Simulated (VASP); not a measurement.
# Hf in VASP: single point with PBEsol+D4

Aim: the single point of Hf with PBEsol+D4.

All numbers are computed with VASP 6.6.1; they aren't measurements. Logs are shortened: lines on timing, memory, paths and dates and some standing lists are left out, and cuts for length are marked.

### 1 The cell of the first run

The cell holds a slab with vacuum, 3 atoms: a = 3.154 Å, b = 3.154 Å, c = 25.015 Å, α = 90.00°, β = 90.00°, γ = 120.00°.

### 2 Single point, PBEsol+D4

The input, INCAR:

```
PREC     = Accurate       # precision mode
ENCUT    = 400            # plane-wave cutoff, eV
EDIFF    = 1E-6           # SCF threshold, eV
ISMEAR   = 1              # smearing method
SIGMA    = 0.1            # smearing width, eV
LREAL    = False          # projectors in reciprocal space
LASPH    = True           # aspherical terms in the spheres
NELM     = 120            # most SCF steps
ALGO     = Normal         # electronic algorithm
ISIF     = 2              # what is computed and relaxed
LWAVE    = False          # write WAVECAR
LCHARG   = False          # write CHGCAR
LDIPOL   = True         
IDIPOL   = 3            
DIPOL    = 0.5 0.5 0.376
GGA      = PS             # functional
IVDW     = 13             # dispersion correction
NBANDS   = 22             # bands
GGA_COMPAT= False        
NELMDL   = -8
```

The input, KPOINTS:

```
regular mesh
0
Gamma
  12 12 1
```

The input, POSCAR:

```
Hf
1.0
    3.1543023927      0.0000000000      0.0000000000
   -1.5771511964      2.7317060033      0.0000000000
    0.0000000000      0.0000000000     25.0152403943
Hf
3
Direct
    0.6666666667      0.3333333333      0.2798294116
    0.3333333333      0.6666666667      0.3730630605
    0.6666666667      0.3333333333      0.4752302631
```

Potentials or basis: VASP PAW PBE potentials, release 64 (Hf_pv).

Started as:

```sh
cat potpaw_PBE.64/Hf_pv/POTCAR > POTCAR
mpirun -np 1 vasp_std > vasp.out
```

OUTCAR:

```text
PREC = Accurate
   ENCUT = 400
   EDIFF = 1E-6
   ISMEAR = 1
   LREAL = False
   LASPH = True
   NELM = 120
   ISIF = 2
   GGA = PS
   IVDW = 13
   NELMDL = -8

 ion  position               nearest neighbor table
   1  0.667  0.333  0.280-   2 2.96   2 2.96   2 2.96
   2  0.333  0.667  0.373-   1 2.96   1 2.96   1 2.96   3 3.14   3 3.14   3 3.14
   3  0.667  0.333  0.475-   2 3.14   2 3.14   2 3.14

  LATTYP: Found a hexagonal cell.
 ALAT       =     3.1543023927
 C/A-ratio  =     7.9305143515

  Lattice vectors:

 A1 = (   3.1543023927,   0.0000000000,   0.0000000000)
 A2 = (  -1.5771511964,   2.7317060033,   0.0000000000)
 A3 = (   0.0000000000,   0.0000000000,  25.0152403943)

Analysis of symmetry for initial positions (statically):
=====================================================================
 Subroutine PRICEL returns:
 Original cell was already a primitive cell.

 Routine SETGRP: Setting up the symmetry group for a
 hexagonal supercell.

 Subroutine GETGRP returns: Found  6 space group operations
 (whereof  6 operations were pure point group operations)
 out of a pool of 24 trial point group operations.

The static configuration has the point symmetry C_3v.

Analysis of symmetry for dynamics (positions and initial velocities):
=====================================================================
 Subroutine PRICEL returns:
 Original cell was already a primitive cell.

 Routine SETGRP: Setting up the symmetry group for a
 hexagonal supercell.

 Subroutine GETGRP returns: Found  6 space group operations
 (whereof  6 operations were pure point group operations)
 out of a pool of 24 trial point group operations.

The dynamic configuration has the point symmetry C_3v.

 Subroutine INISYM returns: Found  6 space group operations
 (whereof  6 operations are pure point group operations),
 and found     1 'primitive' translations

----------------------------------------------------------------------------------------

                                     Primitive cell

  volume of cell :     215.5470

  direct lattice vectors                    reciprocal lattice vectors
     3.154302393  0.000000000  0.000000000     0.317027309  0.183035802  0.000000000
    -1.577151196  2.731706003  0.000000000     0.000000000  0.366071605  0.000000000
     0.000000000  0.000000000 25.015240394     0.000000000  0.000000000  0.039975630

  length of vectors
     3.154302393  3.154302393 25.015240394     0.366071605  0.366071605  0.039975630

  position of ions in fractional coordinates (direct lattice)
     0.666666667  0.333333333  0.279829412
     0.333333333  0.666666667  0.373063061
     0.666666667  0.333333333  0.475230263

  ion indices of the primitive-cell ions
   primitive index   ion index
                 1           1
                 2           2
                 3           3

----------------------------------------------------------------------------------------

 KPOINTS: regular mesh

Automatic generation of k-mesh.
 Grid dimensions read from file:
 generate k-points for:   12   12    1

 Generating k-lattice:

  Cartesian coordinates                     Fractional coordinates (reciprocal lattice)
     0.026418942  0.015252984  0.000000000     0.083333333  0.000000000  0.000000000
     0.000000000  0.030505967  0.000000000     0.000000000  0.083333333  0.000000000
     0.000000000  0.000000000  0.039975630     0.000000000  0.000000000  1.000000000

  Length of vectors
     0.030505967  0.030505967  0.039975630

  Shift w.r.t. Gamma in fractional coordinates (k-lattice)
     0.000000000  0.000000000  0.000000000

 Subroutine IBZKPT returns following result:
 ===========================================

 Found     19 irreducible k-points:

 Following reciprocal coordinates:
            Coordinates               Weight
  0.000000  0.000000  0.000000      1.000000
  0.083333  0.000000  0.000000      6.000000
  0.166667  0.000000  0.000000      6.000000
  0.250000  0.000000  0.000000      6.000000
  0.333333  0.000000  0.000000      6.000000
  0.416667  0.000000  0.000000      6.000000
[... 11 lines left out ...]
  0.333333  0.250000  0.000000     12.000000
  0.333333  0.333333  0.000000      2.000000
   k-points           NKPTS =     19   k-points in BZ     NKDIM =     19   number of bands    NBANDS=     22
   number of dos      NEDOS =    301   number of ions     NIONS =      3
   total plane-waves  NPLWV =  96768
   dimension x,y,z NGX =    24 NGY =   24 NGZ =  168
   dimension x,y,z NGXF=    48 NGYF=   48 NGZF=  336
   ions per type =               3
   NGX,Y,Z   is equivalent  to a cutoff of  12.65, 12.65, 11.16 a.u.
   NGXF,Y,Z  is equivalent  to a cutoff of  25.30, 25.30, 22.33 a.u.
 SYSTEM =  unknown system
   PREC   = accura    normal or accurate (medium, high low for compatibility)
   ISTART =      0    job   : 0-new  1-cont  2-samecut
   ICHARG =      2    charge: 1-file 2-atom 10-const
   ISPIN  =      1    spin polarized calculation?
   LNONCOLLINEAR =      F non collinear calculations
   LSORBIT =      F    spin-orbit coupling
   LASPH  =      T    aspherical Exc in radial PAW
   ENCUT  =  400.0 eV  29.40 Ry    5.42 a.u.   5.14  5.14 40.79*2*pi/ulx,y,z
   NELM   =    120;   NELMIN=  2; NELMDL= -8     # of ELM steps
   EDIFF  = 0.1E-05   stopping-criterion for ELM
   LREAL  =      F    real-space projection
   EDIFFG = 0.1E-04   stopping-criterion for IOM
   NSW    =      0    number of steps for IOM
   IBRION =     -1    ionic relax: 0-MD 1-quasi-New 2-CG
   NFREE  =      0    steps in history (QN), initial steepest desc. (CG)
   ISIF   =      2    stress and relaxation
   ISYM   =      2    0-nonsym 1-usesym 2-fastsym
   POTIM  = 0.5000    time-step for ionic-motion
   TEBEG  =    0.0;   TEEND  =   0.0 temperature during run
   PSTRESS=    0.0 pullay stress
   NELECT =      30.0000    total number of electrons
   NUPDOWN=      -1.0000    fix difference up-down
   EMIN   =  10.00;   EMAX   =-10.00  energy-range for DOS
   EFERMI =   0.00;   METHOD = LEGACY
   ISMEAR =     1;   SIGMA  =   0.10  broadening in eV -4-tet -1-fermi 0-gaus
   EFERMI_NEDOS =   21; number of points for ismear=-14 and -15
   IALGO  =     38    algorithm
   IMIX   =      4    mixing-type and parameters
     AMIX     =   0.40;   BMIX     =  1.00
     AMIX_MAG =   1.60;   BMIX_MAG =  1.00
  volume/ion in A,a.u.               =      71.85       484.86
  Fermi-wavevector in a.u.,A,eV,Ry     =   0.848401  1.603246  9.793263  0.719785
  Thomas-Fermi vector in A             =   1.964059
   LORBIT       =      0    0 simple, 1 ext, 2 COOP (PROOUT), +10 PAW based schemes
   GGA     = PS    functional components
   LHFCALC =     F    Hartree Fock is set to
   AEXX    =    0.0000 exact exchange contribution
   IVDW    =    13    specifies the selected vdW correction
   LEPSILON=     F    determine dielectric tensor
   LRPA    =     F    only Hartree local field effects (RPA)
 non-spin polarized calculation
 Methfessel and Paxton  Order N= 1 SIGMA  =   0.10
  energy-cutoff  :      400.00
  volume of cell :      215.55
 maximum number of plane-waves:      3945
 NGX is ok and might be reduce to    24

 dipolmoment           0.000000      0.000000      0.000122 electrons x Angstroem

 number of electron      29.9999998 magnetization

 dipolmoment           0.000000      0.000000     -0.005896 electrons x Angstroem

 Free energy of the ion-electron system (eV)
  ---------------------------------------------------
  ext. energy  EPLUGINS =         0.00000000
  ---------------------------------------------------
  free energy    TOTEN  =       -29.36909537 eV

  energy without entropy =      -29.36875627  energy(sigma->0) =      -29.36898233

 E-fermi :  -1.4262     XC(G=0):  -4.2886

 val. band max:       -1.4316740883   @ k =   0.3333   0.3333   0.0000
 cond. band min:      -1.4226577180   @ k =   0.4167   0.0833   0.0000
 fundamental gap:      0.0090163703
 Fermi energy:        -1.4261758874

 k-point     1 :       0.0000    0.0000    0.0000
  band No.  band energies     occupation
      1     -32.3623      2.00000
      2     -32.1864      2.00000
      3     -31.7386      2.00000
      4     -31.7386      2.00000
      5     -31.6438      2.00000
      6     -31.6438      2.00000
[... 14 lines left out ...]
     21       0.3651     -0.00000
     22       0.3651     -0.00000

 k-point     2 :       0.0833    0.0000    0.0000
  band No.  band energies     occupation
      1     -32.3488      2.00000
      2     -32.1836      2.00000
      3     -31.7840      2.00000
      4     -31.7489      2.00000
      5     -31.6966      2.00000
      6     -31.6550      2.00000
[... 14 lines left out ...]
     21       0.4078     -0.00000
     22       0.5452     -0.00000

 k-point     3 :       0.1667    0.0000    0.0000
  band No.  band energies     occupation
      1     -32.3123      2.00000
      2     -32.1782      2.00000
      3     -31.9052      2.00000
      4     -31.8284      2.00000
      5     -31.7772      2.00000
      6     -31.6855      2.00000
[... 14 lines left out ...]
     21       0.5098     -0.00000
     22       1.0696      0.00000
[... 351 lines left out ...]
 k-point    18 :       0.3333    0.2500    0.0000
  band No.  band energies     occupation
      1     -32.2778      2.00000
      2     -32.2210      2.00000
      3     -32.1882      2.00000
      4     -32.0899      2.00000
      5     -32.0783      2.00000
      6     -32.0222      2.00000
[... 14 lines left out ...]
     21       2.2862      0.00000
     22       2.5868      0.00000

 k-point    19 :       0.3333    0.3333    0.0000
  band No.  band energies     occupation
      1     -32.2179      2.00000
      2     -32.1885      2.00000
      3     -32.1874      2.00000
      4     -32.1349      2.00000
      5     -32.1142      2.00000
      6     -32.0761      2.00000
[... 14 lines left out ...]
     21       2.3592      0.00000
     22       2.8510      0.00000

------------------------ aborting loop because EDIFF is reached ----------------------------------------

 vacuum level on the upper side and lower side of the slab       (xc-potential included)        -0.066         0.055

  DFT-D4 for vdW energy calculation

  Edisp (eV):   -0.23058

  FORCE on cell =-STRESS in cart. coord.  units (eV):
  Direction    XX          YY          ZZ          XY          YZ          ZX
  --------------------------------------------------------------------------------------
  -------------------------------------------------------------------------------------
  Total      -2.78153    -2.78153    -0.81019     0.00000     0.00000     0.00000
  in kB     -20.67534   -20.67534    -6.02219     0.00000     0.00000     0.00000
  external pressure =      -15.79 kB  Pullay stress =        0.00 kB

 VOLUME and BASIS-vectors are now :
 -----------------------------------------------------------------------------
  energy-cutoff  :      400.00
  volume of cell :      215.55
      direct lattice vectors                 reciprocal lattice vectors
     3.154302393  0.000000000  0.000000000     0.317027309  0.183035802  0.000000000
    -1.577151196  2.731706003  0.000000000     0.000000000  0.366071605  0.000000000
     0.000000000  0.000000000 25.015240394     0.000000000  0.000000000  0.039975630

 POSITION                                       TOTAL-FORCE (eV/Angst)
 -----------------------------------------------------------------------------------
      1.57715      0.91057      7.00000         0.000000     -0.000000     -0.236559
     -0.00000      1.82114      9.33226         0.000000     -0.000000      0.757018
      1.57715      0.91057     11.88800        -0.000000      0.000000     -0.520459
 -----------------------------------------------------------------------------------
    total drift:                               -0.000000      0.000000     -0.000700

  FREE ENERGIE OF THE ION-ELECTRON SYSTEM (eV)
  ---------------------------------------------------
  free  energy   TOTEN  =       -29.5996738923 eV

  energy  without entropy=      -29.5993347935  energy(sigma->0) =      -29.59956086

 vacuum level on the upper side and lower side of the slab         2.706         2.868
```

Wall time 3.1 min (1 thread of Intel Xeon 8481C, shared host); peak memory 0.31 GiB.

Results:

```yaml
Free_energy: -29.5997 eV
Largest_force: 0.757 eV/Å
Band_gap_on_the_k_mesh: zero (bands 15 and 16 overlap by 1.08 eV)
Dispersion_energy_per_atom: -0.077 eV
```

Forces in eV/Å, atoms in the order of the input:
```
Hf   0.000  0.000 -0.237
Hf   0.000  0.000  0.757
Hf   0.000  0.000 -0.520
```

Levels at points of the mesh, in eV from the Fermi level:
```
           k point  band 13  band 14  band 15  band 16  band 17  band 18
(0.00, 0.00, 0.00)    -0.17    -0.03     0.69     1.15     1.15     1.28
(0.50, 0.00, 0.00)    -1.48    -1.14     0.06     0.84     1.37     1.52
```

Caveat: the PAW data sets were made with another functional, which shifts forces and pressure a little; spin-orbit coupling is left out, which moves the levels of the heavy elements.
